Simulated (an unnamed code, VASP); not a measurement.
**TiSi: VASP beside the unnamed code**

```xyz
4
Lattice="-3.6053 0.0000 0.0000 0.0000 0.0000 3.7927 0.0000 4.1326 0.0000" Properties=species:S:1:pos:R:3 pbc="T T T"
Ti   -0.0002    2.0669   -0.0001
Ti   -1.8025    0.0009    0.0002
Si   -1.8030    2.0663    1.8962
Si   -3.6050   -0.0015    1.8964
```

Change from the starting cell: all atoms moved at random, sigma 0.25 Å a component; relaxed back.

Alike in both runs: functional PBEsol; k mesh 10 × 10 × 8; occupations gaussian, width 0.15 eV; no spin polarisation.

The unnamed code relaxed the structure, and its values are those at the end. VASP's run is a single point on that final structure, the one shown.

|  | VASP | unnamed code |
| --- | --- | --- |
| version | VASP 6.6.1 | unnamed code |
| potentials or method | VASP PAW PBE potentials, release 64 (Ti_sv, Si) | scalar-relativistic, plane waves, PAW |
| plane-wave cutoff (eV) | 500 | 420 |
| valence electrons in the cell | 32 | 32 |

|  | VASP | unnamed code | unnamed code less VASP |
| --- | --- | --- | --- |
| gap on the k mesh at the Fermi level (eV) | none | none | - |
| pressure (GPa) | 0.0 | 0.0 | -0.01 |

VASP's potentials were made for PBE, not for PBEsol. A gap of «none» marks a metal or a gap that the smearing closes. The unnamed code's warnings: stress scf threshold loose.

Run times:

|  | VASP | unnamed code |
| --- | --- | --- |
| wall time | not given | 82 s |
| run on | 1 core | 1 thread |
| processor | virtual AMD Turin | AMD EPYC 9R45 (Zen 5) |
| launch command | `mpirun -np 1 vasp_std > vasp.out` | `dft run input.yaml --threads 1 --pin off --max-ram 2560MiB --backend cpu --events-out ev --progress --plain --runs-dir out` |

Each run was timed once on a shared host, so it is rough. The unnamed code's time covers its whole relaxation, of 6 steps. The unnamed code was a development build.
